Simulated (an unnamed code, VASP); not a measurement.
Two plane-wave programs on CuO

Contents of INCAR:

```
SYSTEM = CuO
  PREC = Accurate
  ENCUT = 820
  EDIFF = 1E-6
  ISMEAR = -1
  SIGMA = 0.05
  LREAL = .False.
  LASPH = .True.
  NELM = 200
  ALGO = Normal
  ISIF = 2
  LWAVE = .False.
  LCHARG = .False.
  LMAXMIX = 4
  LDAU = .True.
  LDAUTYPE = 2
  LDAUL = 2 -1
  LDAUU = 5.3 0
  LDAUJ = 0 0
  LDAUPRINT = 1
  GGA = PE
  NBANDS = 33
  GGA_COMPAT = .False.
```

KPOINTS

```
regular mesh
0
Gamma
  8 8 6
  0 0 0
```

The input POSCAR:

```
CuO
1.0
    3.1754955000      0.0000000000      0.0000000000
    0.0000000000      3.1754955000      0.0000000000
    0.0000000000      0.0000000000      4.6495318700
Cu O
2 2
Direct
    0.0000000000      0.0000000000      0.0000000000
    0.5000000000      0.5000000000      0.0000000000
    0.5000000000      0.0000000000      0.2670000000
    0.0000000000      0.5000000000      0.7330000000
```

input.yaml

```yaml
crystal:
  lattice:
    - [3.1754955, 0.0, 0.0]
    - [0.0, 3.1754955, 0.0]
    - [0.0, 0.0, 4.64953187]
  atoms:
    - { symbol: Cu, position: [0.0, 0.0, 0.0] }
    - { symbol: Cu, position: [0.5, 0.5, 0.0] }
    - { symbol: O, position: [0.5, 0.0, 0.267] }
    - { symbol: O, position: [0.0, 0.5, 0.733] }
hamiltonian:
  xc: pbe
  pseudopotentials: { kind: paw }
  hubbard: { sites: [{ species: Cu, l: d, u_eff: 5.3 }] }
kpoints:
  mp_grid: { grid: [8, 8, 6] }
  band_path:
    path:
      - [[0.0, 0.0, 0.0], [0.0, 0.5, 0.0], [0.5, 0.5, 0.0], [0.0, 0.0, 0.0], [0.0, 0.0, 0.5], [0.0, 0.5, 0.5], [0.5, 0.5, 0.5], [0.0, 0.0, 0.5]]
      - [[0.0, 0.5, 0.0], [0.0, 0.5, 0.5]]
      - [[0.5, 0.5, 0.0], [0.5, 0.5, 0.5]]
    npoints: 14
scf:
  occupations: { method: fermi_dirac, width: 0.05 }
  n_extra_bands: 10
output:
  forces: true
  stress: true
  eigenvalues: true
  fatbands: false
```

Alike in both runs: functional PBE; k mesh 8 × 8 × 6; occupations fermi-dirac, width 0.05 eV; no spin polarisation; Hubbard terms Cu d U = 5.3 eV.

|  | VASP | unnamed code |
| --- | --- | --- |
| version | VASP 6.6.1 | unnamed code |
| potentials or method | VASP PAW PBE potentials, release 64 (Cu_sv_GW, O) | unnamed-code PAW |
| plane-wave cutoff (eV) | 820 | 420 |
| valence electrons in the cell | 50 | 50 |
| task | single point | band structure |

VASP gave:

```
gap on the k mesh at the Fermi level (eV)                     : none
pressure (GPa)                                                : 13.8
traceless stress, the component that is largest in VASP (GPa) : -23.67
rms of the force components (eV/Å)                            : 0.392
```

Estimate the unnamed code's values.

gap on the k mesh at the Fermi level (eV): none; pressure (GPa): 19.0; traceless stress, the component that is largest in VASP (GPa): -22.50; rms of the force components (eV/Å): 0.119.

The programs project onto different local orbitals, so the same U acts differently, and such runs can settle in different states. Atom by atom the forces differ by 0.273 eV/Å (rms over components). A gap of «none» marks a metal or a gap that the smearing closes.

Cost of the runs:

- unnamed code: 8 s of wall time on 2 threads of an Arm Neoverse V1, started by `dft run input.yaml --threads 2 --pin off --max-ram 5632MiB --backend cpu --events-out ev --progress --plain --runs-dir out`.

Each time is that of a single run on a shared host, so it is rough. A run may also have computed things that aren't shown. The unnamed code was a development build.
